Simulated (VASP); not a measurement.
# Ba8Ti8O23 (a cell with a defect) in VASP: single point with PBE

Aim: the single point of Ba8Ti8O23 (a cell with a defect) with PBE.

All numbers are computed with VASP 6.6.1; they aren't measurements. Logs are shortened: lines on timing, memory, paths and dates and some standing lists are left out, and cuts for length are marked.

## 1. The cell of the first run

The cell holds a defect, 39 atoms: a = 7.968 Å, b = 8.037 Å, c = 8.037 Å, α = 89.82°, β = 90.00°, γ = 90.00°.

## 2. Single point, PBE

INCAR

```
PREC = Accurate
ENCUT = 520
EDIFF = 1E-6
ISMEAR = 0
SIGMA = 0.02
LREAL = Auto
LASPH = True
NELM = 120
ALGO = Normal
ISIF = 2
LWAVE = False
LCHARG = False
GGA = PE
NELECT = 312.0
NBANDS = 182
GGA_COMPAT = False
KPAR = 2
NCORE = 2
```

KPOINTS

```
Automatic mesh
0
Gamma
  2 2 2
```

POSCAR

```
Ba8Ti8O23
1.0
    7.9682000000      0.0000000000      0.0000000000
    0.0000000000      5.6741000000      5.6916000000
    0.0000000000     -5.6741000000      5.6916000000
Ba Ti O
8 8 23
Direct
    0.0064965739     -0.0035737910      0.0031220727
    0.0055057604     -0.0015300239      0.5028452955
    0.0041336814      0.5084049747      0.0022045200
    0.0046744560      0.5099686289      0.5023173715
    0.4935034261     -0.0035737910      0.0031220727
    0.4944942396     -0.0015300239      0.5028452955
    0.4958663186      0.5084049747      0.0022045200
    0.4953255440      0.5099686289      0.5023173715
    0.2500000000      0.2602236626      0.2584524566
    0.2500000000      0.2593610840      0.7648987023
    0.2500000000      0.7606742445      0.2590708184
    0.2500000000      0.7608787008      0.7577686040
    0.7500000000      0.2581089665      0.2715382328
    0.7500000000      0.2577023698      0.7278386029
    0.7500000000      0.7644360934      0.2586110287
    0.7500000000      0.7645058880      0.7643673638
   -0.0082323486      0.2441344461      0.2360071661
    0.2500000000      0.2453755145      0.4893437209
    0.2500000000      0.4900807457      0.2471010661
   -0.0082155317      0.2432934958      0.7603494166
    0.2500000000      0.2459726844      0.9929863078
    0.2500000000      0.4889331721      0.7453854729
   -0.0006039005      0.7460727092      0.2464805272
    0.2500000000      0.7464841789      0.4929581572
    0.2500000000      0.9915373868      0.2470013370
   -0.0013540072      0.7464668341      0.7447944984
    0.2500000000      0.7465466297      0.9915983559
    0.2500000000      0.9923011911      0.7453915491
    0.5082323486      0.2441344461      0.2360071661
    0.7500000000      0.2512913121      0.4994476717
    0.7500000000      0.4835434283      0.2352832637
    0.5082155317      0.2432934958      0.7603494166
    0.7500000000      0.4829529665      0.7625981966
    0.5006039005      0.7460727092      0.2464805272
    0.7500000000      0.7484852415      0.4897309016
    0.7500000000      0.9996953555      0.2383141673
    0.5013540072      0.7464668341      0.7447944984
    0.7500000000      0.7480405481      0.9927167082
    0.7500000000      1.0000188149      0.7593802996
```

Potentials or basis: VASP PAW PBE potentials, release 64 (Ba_sv, Ti_sv, O).

Launch:

```console
cat potpaw_PBE.64/Ba_sv/POTCAR potpaw_PBE.64/Ti_sv/POTCAR potpaw_PBE.64/O/POTCAR > POTCAR
mpirun -np 4 vasp_std > vasp.out
```

OUTCAR:

```text
PREC = Accurate
   ENCUT = 520
   EDIFF = 1E-6
   ISMEAR = 0
   LREAL = Auto
   LASPH = True
   NELM = 120
   ISIF = 2
   GGA = PE
   NELECT = 312.0

 ion  position               nearest neighbor table
   1  0.006  0.996  0.003-  17 2.74  25 2.76  20 2.78  36 2.78  21 2.79  27 2.79  23 2.80  39 2.83
                            28 2.84  38 2.86  26 2.89  12 3.36  16 3.37  11 3.40  15 3.44  10 3.45
   2  0.006  0.998  0.503-  28 2.76  18 2.78  26 2.80  24 2.81  25 2.83  20 2.86  35 2.86  30 2.88
                            23 2.90  39 2.90  17 2.91  36 2.94  11 3.36  15 3.40  12 3.41  14 3.43
   3  0.004  0.508  0.002-  27 2.74  23 2.74  31 2.77  19 2.78  38 2.80  33 2.80  26 2.81  17 2.83
                            22 2.85  21 2.88  20 2.89  10 3.39  12 3.43  16 3.46   9 3.47  11 3.50
   4  0.005  0.510  0.502-  26 2.73  24 2.73  22 2.77  35 2.79  23 2.79  19 2.84  18 2.89  30 2.91
                            33 2.92  31 2.96  20 2.98  17 3.03  14 3.39  13 3.42  11 3.42   9 3.42
   5  0.494  0.996  0.003-  29 2.74  25 2.76  32 2.78  36 2.78  21 2.79  27 2.79  34 2.80  39 2.83
                            28 2.84  38 2.86  37 2.89  12 3.36  16 3.37  11 3.40  15 3.44  10 3.45
   6  0.494  0.998  0.503-  28 2.76  18 2.78  37 2.80  24 2.81  25 2.83  32 2.86  35 2.86  30 2.88
                            34 2.90  39 2.90  29 2.91  36 2.94  11 3.36  15 3.40  12 3.41  14 3.43
   7  0.496  0.508  0.002-  27 2.74  34 2.74  31 2.77  19 2.78  38 2.80  33 2.80  37 2.81  29 2.83
                            22 2.85  21 2.88  32 2.89  10 3.39  12 3.43  16 3.46   9 3.47  11 3.50
   8  0.495  0.510  0.502-  37 2.73  24 2.73  22 2.77  35 2.79  34 2.79  19 2.84  18 2.89  30 2.91
                            33 2.92  31 2.96  32 2.98  29 3.03  14 3.39  13 3.42  11 3.42   9 3.42
   9  0.250  0.260  0.258-  19 1.85  18 1.86  17 2.07  29 2.07  21 2.14  25 2.16   4 3.42   8 3.42
                             7 3.47   3 3.47   2 3.47   6 3.47   5 3.54   1 3.54
  10  0.250  0.259  0.765-  21 1.84  22 1.85  20 2.06  32 2.06  28 2.15  18 2.22   3 3.39   7 3.39
                             5 3.45   1 3.45   4 3.51   8 3.51   2 3.56   6 3.56
  11  0.250  0.761  0.259-  25 1.86  24 1.88  23 2.00  34 2.00  27 2.15  19 2.18   2 3.36   6 3.36
                             5 3.40   1 3.40   4 3.42   8 3.42   7 3.50   3 3.50
  12  0.250  0.761  0.758-  28 1.86  27 1.88  26 2.01  37 2.01  24 2.13  22 2.19   1 3.36   5 3.36
                             2 3.41   6 3.41   3 3.43   7 3.43   4 3.48   8 3.48
  13  0.750  0.258  0.272-  30 1.83  31 1.83  17 1.95  29 1.95  36 2.09   8 3.42   4 3.42   2 3.45
                             6 3.45   3 3.58   7 3.58   1 3.64   5 3.64
  14  0.750  0.258  0.728-  33 1.83  30 1.84  32 1.95  20 1.95  39 2.09   8 3.39   4 3.39   2 3.43
                             6 3.43   3 3.61   7 3.61   1 3.67   5 3.67
  15  0.750  0.764  0.259-  35 1.86  36 1.90  23 2.00  34 2.00  38 2.14  31 2.27   2 3.40   6 3.40
                             5 3.44   1 3.44   4 3.48   8 3.48   7 3.55   3 3.55
  16  0.750  0.765  0.764-  38 1.84  39 1.89  26 1.99  37 1.99  35 2.21  33 2.26   1 3.37   5 3.37
                             3 3.46   7 3.46   6 3.47   2 3.47   4 3.57   8 3.57
  17  0.992  0.244  0.236-  13 1.95   9 2.07   1 2.74   3 2.83   2 2.91   4 3.03
  18  0.250  0.245  0.489-   9 1.86  10 2.22   2 2.78   6 2.78   4 2.89   8 2.89
  19  0.250  0.490  0.247-   9 1.85  11 2.18   3 2.78   7 2.78   4 2.84   8 2.84
  20  0.992  0.243  0.760-  14 1.95  10 2.06   1 2.78   2 2.86   3 2.89   4 2.98
  21  0.250  0.246  0.993-  10 1.84   9 2.14   1 2.79   5 2.79   3 2.88   7 2.88
  22  0.250  0.489  0.745-  10 1.85  12 2.19   4 2.77   8 2.77   7 2.85   3 2.85
[... 15 lines left out ...]
  38  0.750  0.748  0.993-  16 1.84  15 2.14   3 2.80   7 2.80   5 2.86   1 2.86
  39  0.750  0.000  0.759-  16 1.89  14 2.09   1 2.83   5 2.83   2 2.90   6 2.90

  LATTYP: Found a base centered orthorhombic cell.
[... 224 lines left out ...]
   LEPSILON=     F    determine dielectric tensor
   LRPA    =     F    only Hartree local field effects (RPA)
 non-spin polarized calculation
 Gauss-broadening in eV      SIGMA  =   0.02
  energy-cutoff  :      520.00
  volume of cell :      514.66
 maximum number of plane-waves:     13884
 NGX is ok and might be reduce to    60

 number of electron     311.9999941 magnetization

 Free energy of the ion-electron system (eV)
  ---------------------------------------------------
  ext. energy  EPLUGINS =         0.00000000
  ---------------------------------------------------
  free energy    TOTEN  =      -321.60170592 eV

  energy without entropy =     -321.60170592  energy(sigma->0) =     -321.60170592

 E-fermi :   3.9882     XC(G=0): -11.0570

 val. band max:        3.7543560627   @ k =   0.0000   0.0000   0.0000
 cond. band min:       5.8410392767   @ k =   0.0000   0.0000   0.0000
 fundamental gap:      2.0866832140
 Fermi energy:         3.9882248686

 k-point     1 :       0.0000    0.0000    0.0000
  band No.  band energies     occupation
      1     -52.8307      2.00000
      2     -52.8223      2.00000
      3     -52.7433      2.00000
      4     -52.7421      2.00000
      5     -52.7215      2.00000
      6     -52.7168      2.00000
[... 1357 lines left out ...]
    167       7.0457      0.00000
    168       7.0661      0.00000
 [bands above 168 left out]

------------------------ aborting loop because EDIFF is reached ----------------------------------------

  FORCE on cell =-STRESS in cart. coord.  units (eV):
  Direction    XX          YY          ZZ          XY          YZ          ZX
  --------------------------------------------------------------------------------------
  -------------------------------------------------------------------------------------
  Total       -2.0960234      5.8213060      5.9395030      0.0000000     -1.6327458      0.0000000
  in kB       -6.5250693     18.1221380     18.4900936      0.0000000     -5.0828535      0.0000000
  external PRESSURE =      10.0290541 kB  Pullay stress =       0.0000000 kB

 VOLUME and BASIS-vectors are now :
 -----------------------------------------------------------------------------
  energy-cutoff  :      520.00
  volume of cell :      514.66
      direct lattice vectors                 reciprocal lattice vectors
     7.968200000  0.000000000  0.000000000     0.125498858  0.000000000  0.000000000
     0.000000000  5.674100000  5.691600000     0.000000000  0.088119702  0.087848760
     0.000000000 -5.674100000  5.691600000     0.000000000 -0.088119702  0.087848760

 POSITION                                       TOTAL-FORCE (eV/Angst)
 -----------------------------------------------------------------------------------
      0.05177      5.63611      5.68903        -0.034744      0.025427     -0.008138
      0.04387      2.81222      8.54489        -0.048157      0.028534      0.002381
      0.03294      2.87223      2.90619        -0.016437     -0.016844     -0.053773
      0.03725      0.04341      5.76153        -0.046804     -0.041709     -0.059064
      3.93233      5.63611      5.68903         0.034744      0.025427     -0.008138
      3.94023      2.81222      8.54489         0.048157      0.028534      0.002381
[... 31 lines left out ...]
      5.97615     -1.38832      9.90769         0.000000     -0.040743      0.050820
      5.97615     -4.30869      4.32220         0.000000      0.037971      0.027606
 -----------------------------------------------------------------------------------
    total drift:                               -0.000000     -0.021586     -0.077404

  FREE ENERGIE OF THE ION-ELECTRON SYSTEM (eV)
  ---------------------------------------------------
  free  energy   TOTEN  =      -321.6017059156 eV

  energy  without entropy=     -321.6017059156  energy(sigma->0) =     -321.60170592
```

It took 5.4 min on 4 MPI ranks of Intel Xeon Platinum 8488C (Sapphire Rapids), shared host; peak memory 0.49 GiB.

Results:

```yaml
Free_energy: -321.6017 eV
Largest_force: 0.101 eV/Å
```

Forces on the atoms (eV/Å):
```
Ba  -0.035  0.025 -0.008
Ba  -0.048  0.029  0.002
Ba  -0.016 -0.017 -0.054
Ba  -0.047 -0.042 -0.059
Ba   0.035  0.025 -0.008
Ba   0.048  0.029  0.002
Ba   0.016 -0.017 -0.054
Ba   0.047 -0.042 -0.059
Ti   0.000 -0.007 -0.086
Ti   0.000  0.018 -0.083
Ti   0.000 -0.015 -0.068
Ti   0.000 -0.008 -0.083
Ti   0.000 -0.006 -0.075
Ti   0.000 -0.077  0.000
Ti   0.000 -0.003 -0.076
Ti   0.000  0.012 -0.100
O    0.007 -0.008  0.032
O    0.000 -0.040  0.056
O    0.000  0.032  0.051
O    0.009  0.019  0.003
O    0.000 -0.039  0.055
O    0.000  0.043  0.050
O   -0.002  0.000  0.021
O    0.000 -0.013  0.042
O    0.000  0.026  0.053
O   -0.003  0.001  0.021
O    0.000 -0.034  0.045
O    0.000  0.027  0.045
O   -0.007 -0.008  0.032
O    0.000  0.005 -0.008
O    0.000  0.032  0.055
O   -0.009  0.019  0.003
O    0.000  0.052  0.037
O    0.002  0.000  0.021
O    0.000 -0.041  0.052
O    0.000  0.023  0.044
O    0.003  0.001  0.021
O    0.000 -0.041  0.051
O    0.000  0.038  0.028
```

Caveat: the cell carries a net charge on a neutralising background, which shifts energy and pressure; the cell is charged against a uniform background, so pressure and absolute levels hang on convention; spin-orbit coupling is left out, which moves the levels of the heavy elements.
